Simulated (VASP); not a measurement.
# W3C4 in VASP: single point with PBE

Aim: the single point of W3C4 with PBE.

All numbers are computed with VASP 6.6.1; they aren't measurements. Logs are shortened: lines on timing, memory, paths and dates and some standing lists are left out, and cuts for length are marked.

## 1. The cell of the first run

The cell holds a slab with vacuum, 7 atoms: a = 2.920 Å, b = 2.920 Å, c = 29.248 Å, α = 90.00°, β = 90.00°, γ = 120.00°.

## 2. Single point, PBE

Input file INCAR:

```
ALGO = Normal ; DIPOL = 0.5 0.5 0.342
EDIFF = 1E-6 ; ENCUT = 520
GGA = PE ; GGA_COMPAT = F
IDIPOL = 3 ; ISIF = 2
ISMEAR = 1 ; LASPH = T
LCHARG = F ; LDIPOL = T
LREAL = F ; LWAVE = F
NBANDS = 38 ; NELM = 120
NELMDL = -8 ; PREC = Accurate
SIGMA = 0.1
```

Input file KPOINTS:

```
k-points
0
Gamma
  21 21 1
```

Input file POSCAR:

```
W3C4
1.0
    1.4602435473      2.5292160153      0.0000000000
   -2.9204870946      0.0000000000      0.0000000000
    0.0000000000      0.0000000000     29.2478019252
C W
4 3
Direct
    0.6666666667      0.3333333333      0.2051436212
    0.6666666667      0.3333333333      0.2944821688
    0.6666666667      0.3333333333      0.3898113317
    0.6666666667      0.3333333333      0.4816960888
    0.0000000000      0.0000000000      0.2425876996
    0.0000000000      0.0000000000      0.3420515574
    0.0000000000      0.0000000000      0.4406286261
```

Potentials or basis: VASP PAW PBE potentials, release 64 (C, W_sv).

Launch:

```bash
> cat potpaw_PBE.64/C/POTCAR potpaw_PBE.64/W_sv/POTCAR > POTCAR
> mpirun -np 1 vasp_std > vasp.out
```

OUTCAR:

```text
EDIFF = 1E-6
   ENCUT = 520
   GGA = PE
   ISIF = 2
   ISMEAR = 1
   LASPH = T
   LREAL = F
   NELM = 120
   NELMDL = -8
   PREC = Accurate

 ion  position               nearest neighbor table
   1  0.667  0.333  0.205-   5 2.01   5 2.01   5 2.01
   2  0.667  0.333  0.294-   6 2.19   6 2.19   6 2.19   5 2.27   5 2.27   5 2.27
   3  0.667  0.333  0.390-   6 2.19   6 2.19   6 2.19   7 2.25   7 2.25   7 2.25
   4  0.667  0.333  0.482-   7 2.07   7 2.07   7 2.07
   5  0.000  0.000  0.243-   1 2.01   1 2.01   1 2.01   2 2.27   2 2.27   2 2.27   6 2.91
   6  0.000  0.000  0.342-   2 2.19   2 2.19   2 2.19   3 2.19   3 2.19   3 2.19   7 2.88   5 2.91

   7  0.000  0.000  0.441-   4 2.07   4 2.07   4 2.07   3 2.25   3 2.25   3 2.25   6 2.88

  LATTYP: Found a hexagonal cell.
 ALAT       =     2.9204870946
 C/A-ratio  =    10.0146999381

  Lattice vectors:

 A1 = (   1.4602435473,   2.5292160153,   0.0000000000)
 A2 = (  -2.9204870946,   0.0000000000,   0.0000000000)
 A3 = (   0.0000000000,   0.0000000000,  29.2478019252)

Analysis of symmetry for initial positions (statically):
=====================================================================
 Subroutine PRICEL returns:
 Original cell was already a primitive cell.

 Routine SETGRP: Setting up the symmetry group for a
 hexagonal supercell.

 Subroutine GETGRP returns: Found  6 space group operations
 (whereof  6 operations were pure point group operations)
 out of a pool of 24 trial point group operations.

The static configuration has the point symmetry C_3v.

Analysis of symmetry for dynamics (positions and initial velocities):
=====================================================================
 Subroutine PRICEL returns:
 Original cell was already a primitive cell.

 Routine SETGRP: Setting up the symmetry group for a
 hexagonal supercell.

 Subroutine GETGRP returns: Found  6 space group operations
 (whereof  6 operations were pure point group operations)
 out of a pool of 24 trial point group operations.

The dynamic configuration has the point symmetry C_3v.

 Subroutine INISYM returns: Found  6 space group operations
 (whereof  6 operations are pure point group operations),
 and found     1 'primitive' translations

----------------------------------------------------------------------------------------

                                     Primitive cell

  volume of cell :     216.0401

  direct lattice vectors                    reciprocal lattice vectors
     1.460243547  2.529216015  0.000000000     0.000000000  0.395379435  0.000000000
    -2.920487095  0.000000000  0.000000000    -0.342408635  0.197689718  0.000000000
     0.000000000  0.000000000 29.247801925     0.000000000  0.000000000  0.034190604

  length of vectors
     2.920487095  2.920487095 29.247801925     0.395379435  0.395379435  0.034190604

  position of ions in fractional coordinates (direct lattice)
     0.666666667  0.333333333  0.205143621
     0.666666667  0.333333333  0.294482169
     0.666666667  0.333333333  0.389811332
     0.666666667  0.333333333  0.481696089
     0.000000000  0.000000000  0.242587700
     0.000000000  0.000000000  0.342051557
     0.000000000  0.000000000  0.440628626

  ion indices of the primitive-cell ions
   primitive index   ion index
                 1           1
                 2           2
                 3           3
                 4           4
                 5           5
                 6           6
                 7           7

----------------------------------------------------------------------------------------

 KPOINTS: k-points

Automatic generation of k-mesh.
 Grid dimensions read from file:
 generate k-points for:   21   21    1

 Generating k-lattice:

  Cartesian coordinates                     Fractional coordinates (reciprocal lattice)
     0.000000000  0.018827592  0.000000000     0.047619048  0.000000000  0.000000000
    -0.016305173  0.009413796  0.000000000     0.000000000  0.047619048  0.000000000
     0.000000000  0.000000000  0.034190604     0.000000000  0.000000000  1.000000000

  Length of vectors
     0.018827592  0.018827592  0.034190604

  Shift w.r.t. Gamma in fractional coordinates (k-lattice)
     0.000000000  0.000000000  0.000000000

 Subroutine IBZKPT returns following result:
 ===========================================

 Found     48 irreducible k-points:

 Following reciprocal coordinates:
            Coordinates               Weight
  0.000000  0.000000  0.000000      1.000000
  0.047619  0.000000  0.000000      6.000000
  0.095238  0.000000  0.000000      6.000000
  0.142857  0.000000  0.000000      6.000000
  0.190476  0.000000  0.000000      6.000000
  0.238095  0.000000  0.000000      6.000000
[... 16 lines left out ...]
  0.142857  0.095238  0.000000     12.000000
  0.190476  0.095238  0.000000     12.000000
 [... further k-points ...]
   k-points           NKPTS =     48   k-points in BZ     NKDIM =     48   number of bands    NBANDS=     38
   number of dos      NEDOS =    301   number of ions     NIONS =      7
   total plane-waves  NPLWV = 129024
   dimension x,y,z NGX =    24 NGY =   24 NGZ =  224
   dimension x,y,z NGXF=    48 NGYF=   48 NGZF=  448
   ions per type =               4   3
   NGX,Y,Z   is equivalent  to a cutoff of  13.66, 13.66, 12.73 a.u.
   NGXF,Y,Z  is equivalent  to a cutoff of  27.32, 27.32, 25.46 a.u.
 SYSTEM =  unknown system
   PREC   = accura    normal or accurate (medium, high low for compatibility)
   ISTART =      0    job   : 0-new  1-cont  2-samecut
   ICHARG =      2    charge: 1-file 2-atom 10-const
   ISPIN  =      1    spin polarized calculation?
   LNONCOLLINEAR =      F non collinear calculations
   LSORBIT =      F    spin-orbit coupling
   LASPH  =      T    aspherical Exc in radial PAW
   ENCUT  =  520.0 eV  38.22 Ry    6.18 a.u.   5.43  5.43 54.38*2*pi/ulx,y,z
   NELM   =    120;   NELMIN=  2; NELMDL= -8     # of ELM steps
   EDIFF  = 0.1E-05   stopping-criterion for ELM
   LREAL  =      F    real-space projection
   EDIFFG = 0.1E-04   stopping-criterion for IOM
   NSW    =      0    number of steps for IOM
   IBRION =     -1    ionic relax: 0-MD 1-quasi-New 2-CG
   NFREE  =      0    steps in history (QN), initial steepest desc. (CG)
   ISIF   =      2    stress and relaxation
   ISYM   =      2    0-nonsym 1-usesym 2-fastsym
   POTIM  = 0.5000    time-step for ionic-motion
   TEBEG  =    0.0;   TEEND  =   0.0 temperature during run
   PSTRESS=    0.0 pullay stress
   NELECT =      58.0000    total number of electrons
   NUPDOWN=      -1.0000    fix difference up-down
   EMIN   =  10.00;   EMAX   =-10.00  energy-range for DOS
   EFERMI =   0.00;   METHOD = LEGACY
   ISMEAR =     1;   SIGMA  =   0.10  broadening in eV -4-tet -1-fermi 0-gaus
   EFERMI_NEDOS =   21; number of points for ismear=-14 and -15
   IALGO  =     38    algorithm
   IMIX   =      4    mixing-type and parameters
     AMIX     =   0.40;   BMIX     =  1.00
     AMIX_MAG =   1.60;   BMIX_MAG =  1.00
  volume/ion in A,a.u.               =      30.86       208.27
  Fermi-wavevector in a.u.,A,eV,Ry     =   1.056102  1.995744 15.175288  1.115352
  Thomas-Fermi vector in A             =   2.191326
   LORBIT       =      0    0 simple, 1 ext, 2 COOP (PROOUT), +10 PAW based schemes
   GGA     = PE    functional components
   LHFCALC =     F    Hartree Fock is set to
   AEXX    =    0.0000 exact exchange contribution
   IVDW    =     0    specifies the selected vdW correction
   LEPSILON=     F    determine dielectric tensor
   LRPA    =     F    only Hartree local field effects (RPA)
 non-spin polarized calculation
 Methfessel and Paxton  Order N= 1 SIGMA  =   0.10
  energy-cutoff  :      520.00
  volume of cell :      216.04
 maximum number of plane-waves:      5941
 NGX is ok and might be reduce to    24
   NGX = 11   NGY = 11   NGZ =109

 dipolmoment           0.000000      0.000000      0.001855 electrons x Angstroem

 number of electron      58.0000004 magnetization

 dipolmoment           0.000000      0.000000     -0.002019 electrons x Angstroem

 Free energy of the ion-electron system (eV)
  ---------------------------------------------------
  ext. energy  EPLUGINS =         0.00000000
  ---------------------------------------------------
  free energy    TOTEN  =       -71.12025287 eV

  energy without entropy =      -71.11987171  energy(sigma->0) =      -71.12012582

 E-fermi :  -0.9214     XC(G=0):  -4.9912

 val. band max:       -0.9314441973   @ k =   0.4762   0.0000   0.0000
 cond. band min:      -0.9109379427   @ k =   0.4762   0.0476   0.0000
 fundamental gap:      0.0205062546
 Fermi energy:        -0.9213812971

 k-point     1 :       0.0000    0.0000    0.0000
  band No.  band energies     occupation
      1     -74.7235      2.00000
      2     -74.7070      2.00000
      3     -74.6945      2.00000
      4     -39.2550      2.00000
      5     -39.0053      2.00000
      6     -38.8137      2.00000
[... 30 lines left out ...]
     37       4.0158      0.00000
     38       4.8818      0.00000

 k-point     2 :       0.0476    0.0000    0.0000
  band No.  band energies     occupation
      1     -74.7223      2.00000
      2     -74.7057      2.00000
      3     -74.6932      2.00000
      4     -39.2516      2.00000
      5     -39.0023      2.00000
      6     -38.8113      2.00000
[... 30 lines left out ...]
     37       4.1309      0.00000
     38       4.8011      0.00000
[... 859 lines left out ...]
     37       4.1770      0.00000
     38       4.4301      0.00000

 k-point    24 :       0.1905    0.0952    0.0000
  band No.  band energies     occupation
      1     -74.6955      2.00000
      2     -74.6783      2.00000
      3     -74.6664      2.00000
      4     -39.1765      2.00000
      5     -39.1078      2.00000
      6     -39.0472      2.00000
[... 30 lines left out ...]
     37       4.2720      0.00000
     38       4.4189      0.00000

 [... further k-points ...]

------------------------ aborting loop because EDIFF is reached ----------------------------------------

 vacuum level on the upper side and lower side of the slab       (xc-potential included)        -0.170        -0.114

  FORCE on cell =-STRESS in cart. coord.  units (eV):
  Direction    XX          YY          ZZ          XY          YZ          ZX
  --------------------------------------------------------------------------------------
  -------------------------------------------------------------------------------------
  Total        6.3885694      6.3885694     -1.5139363      0.0000000      0.0000000      0.0000000
  in kB       47.3783305     47.3783305    -11.2275172      0.0000000      0.0000000      0.0000000
  external PRESSURE =      27.8430479 kB  Pullay stress =       0.0000000 kB

 VOLUME and BASIS-vectors are now :
 -----------------------------------------------------------------------------
  energy-cutoff  :      520.00
  volume of cell :      216.04
      direct lattice vectors                 reciprocal lattice vectors
     1.460243547  2.529216015  0.000000000     0.000000000  0.395379435  0.000000000
    -2.920487095  0.000000000  0.000000000    -0.342408635  0.197689718  0.000000000
     0.000000000  0.000000000 29.247801925     0.000000000  0.000000000  0.034190604

 POSITION                                       TOTAL-FORCE (eV/Angst)
 -----------------------------------------------------------------------------------
      0.00000      1.68614      6.00000        -0.000000     -0.000000     -0.069608
      0.00000      1.68614      8.61296         0.000000      0.000000     -0.048206
      0.00000      1.68614     11.40112         0.000000     -0.000000     -0.124793
      0.00000      1.68614     14.08855        -0.000000     -0.000000     -2.020740
      0.00000      0.00000      7.09516        -0.000000     -0.000000      0.058648
      0.00000      0.00000     10.00426        -0.000000      0.000000     -0.148557
      0.00000      0.00000     12.88742         0.000000     -0.000000      2.353256
 -----------------------------------------------------------------------------------
    total drift:                               -0.000000     -0.000000     -0.000046

  FREE ENERGIE OF THE ION-ELECTRON SYSTEM (eV)
  ---------------------------------------------------
  free  energy   TOTEN  =       -71.1202528666 eV

  energy  without entropy=      -71.1198717150  energy(sigma->0) =      -71.12012582

 vacuum level on the upper side and lower side of the slab         5.180         5.233
```

Wall time 20 min (1 thread of Oxide Virtual Turin-like, shared host); peak memory 0.5 GiB.

What came out:

```
Free energy            : -71.1203 eV
Largest force          : 2.353 eV/Å
Band gap on the k mesh : zero (bands 29 and 30 overlap by 0.79 eV)
```

Forces in eV/Å, atoms in the order of the input:
```
C    0.000  0.000 -0.070
C    0.000  0.000 -0.048
C    0.000  0.000 -0.125
C    0.000  0.000 -2.021
W    0.000  0.000  0.059
W    0.000  0.000 -0.149
W    0.000  0.000  2.353
```

Caveat: spin-orbit coupling is left out, which moves the levels of the heavy elements.

The gap in the log of VASP goes by the Fermi energy; the results here count the filled bands.